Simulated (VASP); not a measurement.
# Al (Fd-3m) in VASP: settings compared

Aim: see how the results for Al move with the level of theory and the settings. Levels: r2SCAN, PBEsol. Tasks: electric field gradients.

All numbers are computed with VASP 6.6.1; they aren't measurements. Logs are shortened: lines on timing, memory, paths and dates and some standing lists are left out, and cuts for length are marked.

**1. The cell of the first run**

The structure is cubic, space group Fd-3m (No. 227). The conventional cell has a = 6.046 Å, b = 6.046 Å, c = 6.046 Å, α = 90.00°, β = 90.00°, γ = 90.00°. Within 3.5 Å of Al (site symmetry -43m) lie 4 Al at 2.62 Å.

This isn't the form of Al at room conditions, which is fcc.

**2. Electric field gradients, r2SCAN**

Contents of POSCAR:

```
Al
1.0
    0.0000000000      3.0230587045      3.0230587045
    3.0230587045      0.0000000000      3.0230587045
    3.0230587045      3.0230587045      0.0000000000
Al
2
Direct
    0.0000000000      0.0000000000      0.0000000000
    0.2500000000      0.2500000000      0.2500000000
```

Contents of INCAR.step1:

```
PREC = Accurate
ENCUT = 440
ISMEAR = -1
SIGMA = 0.08
LREAL = F
LASPH = T
NELM = 120
NBANDS = 10
GGA = PE
ALGO = Normal
EDIFF = 1E-5
LWAVE = T
LCHARG = F
GGA_COMPAT = F
```

Contents of INCAR.step2:

```
PREC = Accurate
ENCUT = 440
EDIFF = 1E-8
ISMEAR = -1
SIGMA = 0.08
LREAL = F
LASPH = T
NELM = 120
ALGO = Normal
ISIF = 2
LWAVE = F
LCHARG = F
METAGGA = R2SCAN
LMIXTAU = T
LEFG = T
NBANDS = 10
ISTART = 1
GGA_COMPAT = F
```

Contents of KPOINTS:

```
Automatic mesh
0
Gamma
  9 9 9
```

Potentials or basis: VASP PAW PBE potentials, release 64 (Al).

Command:

```console
> cat potpaw_PBE.64/Al/POTCAR > POTCAR
> cp INCAR.step1 INCAR
> mpirun -np 1 vasp_std > vasp.out
> cp INCAR.step2 INCAR
> mpirun -np 1 vasp_std > vasp.out
```

OUTCAR:

```text
PREC = Accurate
   ENCUT = 440
   EDIFF = 1E-8
   ISMEAR = -1
   LREAL = F
   LASPH = T
   NELM = 120
   ISIF = 2
   METAGGA = R2SCAN
   ISTART = 1

 ion  position               nearest neighbor table
   1  0.000  0.000  0.000-   2 2.62   2 2.62   2 2.62   2 2.62
   2  0.250  0.250  0.250-   1 2.62   1 2.62   1 2.62   1 2.62

  LATTYP: Found a face centered cubic cell.
 ALAT       =     6.0461174090

  Lattice vectors:

 A1 = (   0.0000000000,   3.0230587045,   3.0230587045)
 A2 = (   3.0230587045,   0.0000000000,   3.0230587045)
 A3 = (   3.0230587045,   3.0230587045,   0.0000000000)

Analysis of symmetry for initial positions (statically):
=====================================================================
 Subroutine PRICEL returns:
 Original cell was already a primitive cell.

 Routine SETGRP: Setting up the symmetry group for a
 face centered cubic supercell.

 Subroutine GETGRP returns: Found 48 space group operations
 (whereof 24 operations were pure point group operations)
 out of a pool of 48 trial point group operations.

The static configuration has the point symmetry T_d .
 The point group associated with its full space group is O_h .

Analysis of symmetry for dynamics (positions and initial velocities):
=====================================================================
 Subroutine PRICEL returns:
 Original cell was already a primitive cell.

 Routine SETGRP: Setting up the symmetry group for a
 face centered cubic supercell.

 Subroutine GETGRP returns: Found 48 space group operations
 (whereof 24 operations were pure point group operations)
 out of a pool of 48 trial point group operations.

The dynamic configuration has the point symmetry T_d .
 The point group associated with its full space group is O_h .

 Subroutine INISYM returns: Found 48 space group operations
 (whereof 24 operations are pure point group operations),
 and found     1 'primitive' translations

----------------------------------------------------------------------------------------

                                     Primitive cell

  volume of cell :      55.2548

  direct lattice vectors                    reciprocal lattice vectors
     0.000000000  3.023058704  3.023058704    -0.165395399  0.165395399  0.165395399
     3.023058704  0.000000000  3.023058704     0.165395399 -0.165395399  0.165395399
     3.023058704  3.023058704  0.000000000     0.165395399  0.165395399 -0.165395399

  length of vectors
     4.275250620  4.275250620  4.275250620     0.286473234  0.286473234  0.286473234

  position of ions in fractional coordinates (direct lattice)
     0.000000000  0.000000000  0.000000000
     0.250000000  0.250000000  0.250000000

  ion indices of the primitive-cell ions
   primitive index   ion index
                 1           1
                 2           2

----------------------------------------------------------------------------------------

 KPOINTS: Automatic mesh

Automatic generation of k-mesh.
 Grid dimensions read from file:
 generate k-points for:    9    9    9

 Generating k-lattice:

  Cartesian coordinates                     Fractional coordinates (reciprocal lattice)
    -0.018377267  0.018377267  0.018377267     0.111111111  0.000000000  0.000000000
     0.018377267 -0.018377267  0.018377267     0.000000000  0.111111111  0.000000000
     0.018377267  0.018377267 -0.018377267     0.000000000  0.000000000  0.111111111

  Length of vectors
     0.031830359  0.031830359  0.031830359

  Shift w.r.t. Gamma in fractional coordinates (k-lattice)
     0.000000000  0.000000000  0.000000000

 Subroutine IBZKPT returns following result:
 ===========================================

 Found     35 irreducible k-points:

 Following reciprocal coordinates:
            Coordinates               Weight
  0.000000  0.000000  0.000000      1.000000
  0.111111  0.000000  0.000000      8.000000
  0.222222  0.000000  0.000000      8.000000
  0.333333  0.000000  0.000000      8.000000
  0.444444  0.000000  0.000000      8.000000
  0.111111  0.111111  0.000000      6.000000
[... 16 lines left out ...]
 -0.333333  0.333333  0.000000     12.000000
  0.444444  0.444444  0.000000      6.000000
 [... further k-points ...]
   k-points           NKPTS =     35   k-points in BZ     NKDIM =     35   number of bands    NBANDS=     10
   number of dos      NEDOS =    301   number of ions     NIONS =      2
   total plane-waves  NPLWV =  27000
   dimension x,y,z NGX =    30 NGY =   30 NGZ =   30
   dimension x,y,z NGXF=    60 NGYF=   60 NGZF=   60
   ions per type =               2
   NGX,Y,Z   is equivalent  to a cutoff of  11.67, 11.67, 11.67 a.u.
   NGXF,Y,Z  is equivalent  to a cutoff of  23.33, 23.33, 23.33 a.u.
 SYSTEM =  unknown system
   PREC   = accura    normal or accurate (medium, high low for compatibility)
   ISTART =      1    job   : 0-new  1-cont  2-samecut
   ICHARG =      0    charge: 1-file 2-atom 10-const
   ISPIN  =      1    spin polarized calculation?
   LNONCOLLINEAR =      F non collinear calculations
   LSORBIT =      F    spin-orbit coupling
   LASPH  =      T    aspherical Exc in radial PAW
   ENCUT  =  440.0 eV  32.34 Ry    5.69 a.u.   7.31  7.31  7.31*2*pi/ulx,y,z
   NELM   =    120;   NELMIN=  2; NELMDL=  0     # of ELM steps
   EDIFF  = 0.1E-07   stopping-criterion for ELM
   LREAL  =      F    real-space projection
   EDIFFG = 0.1E-06   stopping-criterion for IOM
   NSW    =      0    number of steps for IOM
   IBRION =     -1    ionic relax: 0-MD 1-quasi-New 2-CG
   NFREE  =      0    steps in history (QN), initial steepest desc. (CG)
   ISIF   =      2    stress and relaxation
   ISYM   =      2    0-nonsym 1-usesym 2-fastsym
   POTIM  = 0.5000    time-step for ionic-motion
   TEBEG  =    0.0;   TEEND  =   0.0 temperature during run
   PSTRESS=    0.0 pullay stress
   NELECT =       6.0000    total number of electrons
   NUPDOWN=      -1.0000    fix difference up-down
   EMIN   =  10.00;   EMAX   =-10.00  energy-range for DOS
   EFERMI =   0.00;   METHOD = LEGACY
   ISMEAR =    -1;   SIGMA  =   0.08  broadening in eV -4-tet -1-fermi 0-gaus
   EFERMI_NEDOS =   21; number of points for ismear=-14 and -15
   IALGO  =     38    algorithm
   IMIX   =      4    mixing-type and parameters
     AMIX     =   0.40;   BMIX     =  1.00
     AMIX_MAG =   1.60;   BMIX_MAG =  1.00
  volume/ion in A,a.u.               =      27.63       186.44
  Fermi-wavevector in a.u.,A,eV,Ry     =   0.781032  1.475936  8.299697  0.610011
  Thomas-Fermi vector in A             =   1.884466
   LORBIT       =      0    0 simple, 1 ext, 2 COOP (PROOUT), +10 PAW based schemes
   METAGGA = R2SCAN    functional components
   LHFCALC =     F    Hartree Fock is set to
   AEXX    =    0.0000 exact exchange contribution
   IVDW    =     0    specifies the selected vdW correction
   LEPSILON=     F    determine dielectric tensor
   LRPA    =     F    only Hartree local field effects (RPA)
 non-spin polarized calculation
  energy-cutoff  :      440.00
  volume of cell :       55.25
 maximum number of plane-waves:      1185
 NGX is ok and might be reduce to    30
   NGX = 15   NGY = 15   NGZ = 15

 number of electron       6.0000000 magnetization

 Free energy of the ion-electron system (eV)
  ---------------------------------------------------
  ext. energy  EPLUGINS =         0.00000000
  ---------------------------------------------------
  free energy    TOTEN  =       -11.85803120 eV

  energy without entropy =      -11.82804598  energy(sigma->0) =      -11.84303859

 E-fermi :   2.7254     XC(G=0):  -8.5342

 val. band max:        2.6734850684   @ k =   0.3333   0.2222   0.1111
 cond. band min:       2.7832735790   @ k =   0.3333   0.2222   0.0000
 fundamental gap:      0.1097885106
 Fermi energy:         2.7253520344

 k-point     1 :       0.0000    0.0000    0.0000
  band No.  band energies     occupation
      1      -5.5527      2.00000
      2       4.9492      0.00000
      3       4.9492      0.00000
      4       4.9492      0.00000
      5       6.8881      0.00000
      6       6.8881      0.00000
      7       6.8881      0.00000
      8       8.6148      0.00000
      9      11.0007      0.00000
     10      11.0007      0.00000

 k-point     2 :       0.1111    0.0000    0.0000
  band No.  band energies     occupation
      1      -5.4086      2.00000
      2       3.7568      0.00001
      3       4.7134      0.00000
      4       4.7134      0.00000
      5       7.0543      0.00000
      6       7.2267      0.00000
      7       7.2267      0.00000
      8       9.3925      0.00000
      9      10.6032      0.00000
     10      10.6032      0.00000

 k-point     3 :       0.2222    0.0000    0.0000
  band No.  band energies     occupation
      1      -4.9837      2.00000
      2       1.9092      1.99993
      3       4.3195      0.00000
      4       4.3195      0.00000
      5       6.8109      0.00000
      6       7.6651      0.00000
      7       7.6651      0.00000
      8      10.4271      0.00000
      9      10.4271      0.00000
     10      10.8931      0.00000

 k-point     4 :       0.3333    0.0000    0.0000
  band No.  band energies     occupation
      1      -4.3135      2.00000
      2       0.1974      2.00000
      3       4.0203      0.00000
      4       4.0203      0.00000
      5       6.5300      0.00000
      6       7.5929      0.00000
      7       7.5929      0.00000
      8      11.2742      0.00000
      9      11.3387      0.00000
     10      11.3387      0.00000
[... 222 lines left out ...]
 k-point    22 :      -0.4444    0.3333    0.0000
  band No.  band energies     occupation
      1      -2.4404      2.00000
      2      -1.0728      2.00000
      3       1.1005      2.00000
      4       2.6300      1.53422
      5       5.4968      0.00000
      6       7.7425      0.00000
      7      10.9503      0.00000
      8      11.3602      0.00000
      9      12.7676      0.00000
     10      13.2269      0.00000

 k-point    23 :      -0.3333    0.3333    0.0000
  band No.  band energies     occupation
      1      -2.5844      2.00000
      2      -0.9185      2.00000
      3       0.7607      2.00000
      4       2.9622      0.09844
      5       5.8681      0.00000
      6       9.5747      0.00000
      7      10.3810      0.00000
      8      10.9885      0.00000
      9      11.1013      0.00000
     10      11.5152      0.00000

 k-point    24 :       0.4444    0.4444    0.0000
  band No.  band energies     occupation
      1      -2.5777      2.00000
      2      -1.0287      2.00000
      3       2.3191      1.98761
      4       2.3191      1.98761
      5       4.9985      0.00000
      6       5.2905      0.00000
      7      13.0748      0.00000
      8      13.0748      0.00000
      9      14.3372      0.00000
     10      15.0152      0.00000

 [... further k-points ...]
[... 5 lines left out ...]
  --------------------------------------------------------------------------------------
  -------------------------------------------------------------------------------------
  Total       -0.1784562     -0.1784562     -0.1784562      0.0000000      0.0000000     -0.0000000
  in kB       -5.1745497     -5.1745497     -5.1745497      0.0000000      0.0000000     -0.0000000
  external PRESSURE =      -5.1745497 kB  Pullay stress =       0.0000000 kB

 VOLUME and BASIS-vectors are now :
 -----------------------------------------------------------------------------
  energy-cutoff  :      440.00
  volume of cell :       55.25
      direct lattice vectors                 reciprocal lattice vectors
     0.000000000  3.023058704  3.023058704    -0.165395399  0.165395399  0.165395399
     3.023058704  0.000000000  3.023058704     0.165395399 -0.165395399  0.165395399
     3.023058704  3.023058704  0.000000000     0.165395399  0.165395399 -0.165395399

 POSITION                                       TOTAL-FORCE (eV/Angst)
 -----------------------------------------------------------------------------------
      0.00000      0.00000      0.00000         0.000000      0.000000      0.000000
      1.51153      1.51153      1.51153        -0.000000     -0.000000     -0.000000
 -----------------------------------------------------------------------------------
    total drift:                               -0.000000     -0.000000     -0.000000

  FREE ENERGIE OF THE ION-ELECTRON SYSTEM (eV)
  ---------------------------------------------------
  free  energy   TOTEN  =       -11.8580312001 eV

  energy  without entropy=      -11.8280459845  energy(sigma->0) =      -11.84303859

 Electric field gradients (V/A^2)
---------------------------------------------------------------------
 ion       V_xx      V_yy      V_zz      V_xy      V_xz      V_yz
---------------------------------------------------------------------
   1      -0.000    -0.000    -0.000    -0.000    -0.000    -0.000
   2      -0.000    -0.000    -0.000    -0.000    -0.000    -0.000
---------------------------------------------------------------------

 Electric field gradients after diagonalization (V/A^2)
 (convention: |V_zz| > |V_xx| > |V_yy|)
----------------------------------------------------------------------
 ion       V_xx      V_yy      V_zz     asymmetry (V_yy - V_xx)/ V_zz
----------------------------------------------------------------------
   1       0.000     0.000    -0.000       0.000
   2       0.000     0.000    -0.000       0.000
----------------------------------------------------------------------

           NMR quadrupolar parameters

 Cq : quadrupolar parameter    Cq=e*Q*V_zz/h
 eta: asymmetry parameters     (V_yy - V_xx)/ V_zz
 Q  : nuclear electric quadrupole moment in mb (millibarn)
----------------------------------------------------------------------
 ion       Cq(MHz)       eta       Q (mb)
----------------------------------------------------------------------
   1      -0.000       0.000       1.000
   2      -0.000       0.000       1.000
----------------------------------------------------------------------
```

Run time: 78 s. Hardware: 1 thread of Intel Xeon (Emerald Rapids), shared host; peak memory 0.17 GiB.

Results:

- Free energy: -11.8580 eV
- Pressure: -0.5 GPa
- Band gap on the k mesh: zero (bands 3 and 4 overlap by 3.27 eV)
- Largest electric field gradient by atom: under 0.05 V/Å² on every atom

Caveat: the PAW data sets were made with another functional, which shifts forces and pressure a little.

(Part 1 of 2 ends here.)

The gap in the log of VASP goes by the Fermi energy; the results here count the filled bands.